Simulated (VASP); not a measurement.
TeWSe: single point with PBEsol

TeWSe, a slab with vacuum:

```
Se W Te
1.0
     3.30337    0.00000    0.00000
    -1.65168    2.86080    0.00000
     0.00000    0.00000   25.04000
Se W Te
1 1 1
Cartesian
  0.0000 0.0000 13.9409
  0.0000 1.9072 15.5843
  0.0000 0.0000 17.4830
```

- Program: VASP 6.6.1
- Task: single point
- Functional: PBEsol
- Potentials or basis: VASP PAW PBE potentials, release 64 (Se, W_sv, Te)
- Cutoff: 400 eV
- k mesh: 12 × 12 × 1
- Occupations: gaussian, width 0.04 eV
- Spin: no spin polarisation
- Dipole correction: yes
- Further INCAR settings: ALGO = Normal; EDIFF = 1e-06; NBANDS = 20; NELMDL = -8

The largest force is 0.150 eV/Å and the band gap on the k mesh is 1.46 eV (least direct gap 1.81 eV).

Forces on the atoms (eV/Å):
```
Se   0.000  0.000 -0.150
W    0.000  0.000  0.044
Te   0.000  0.000  0.106
```

Levels at points of the mesh, in eV from the valence-band top:
```tsv
k point	band 11	band 12	band 13	band 14	band 15	band 16
(0.00, 0.00, 0.00)	-0.57	-0.57	-0.49	3.23	3.23	3.96
(0.50, 0.00, 0.00)	-2.14	-0.96	-0.23	2.36	2.59	3.63
```

Run time: 2.5 min on 1 thread of Intel Xeon 8481C (shared host), peak memory 0.33 GiB.

Caveat: the PAW data sets were made with another functional, which shifts forces and pressure a little; spin-orbit coupling is left out, which moves the levels of the heavy elements.
